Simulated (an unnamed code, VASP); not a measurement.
**Two plane-wave programs on Ge**

```
Ge
1.0
     3.89500    0.00000    0.00000
    -1.94750    3.37317    0.00000
     0.00000    0.00000   28.00000
Ge
2
Direct
  0.33333 0.66667 0.51786
  0.66667 0.33333 0.48214
```

Alike in both runs: task single point; functional LDA; k mesh 12 × 12 × 1; occupations gaussian, width 0.1 eV; no spin polarisation.

```csv
,VASP,unnamed code
version,VASP 6.6.1,unnamed code
potentials or method,"VASP PAW LDA potentials, release 64 (Ge_d), cutoff 520 eV","scalar-relativistic, plane waves, PAW"
valence electrons in the cell,28,28
```

```tsv
	VASP	unnamed code	unnamed code less VASP
gap on the k mesh at the Fermi level (eV)	none	none	-
rms of the force components (eV/Å)	0.744	0.754	+0.0092
```

LDA's correlation is that of Perdew and Zunger in VASP and of Perdew and Wang (1992) in the unnamed code. Atom by atom the forces differ by 0.009 eV/Å (rms over components). A gap of «none» marks a metal or a gap that the smearing closes. The unnamed code's warnings: xc potential rough in thin density.

Time and hardware:

- unnamed code: 7.8 s of wall time on 1 thread of an Arm Neoverse V2, started by `dft run input.yaml --threads 1 --pin off --max-ram 3072MiB --backend cpu --events-out ev --progress --plain --runs-dir out`.

Each time is that of a single run on a host shared with other jobs, which can slow it. A time includes anything else that the run computed. The unnamed code was a development build. These times show the scale of the cost.
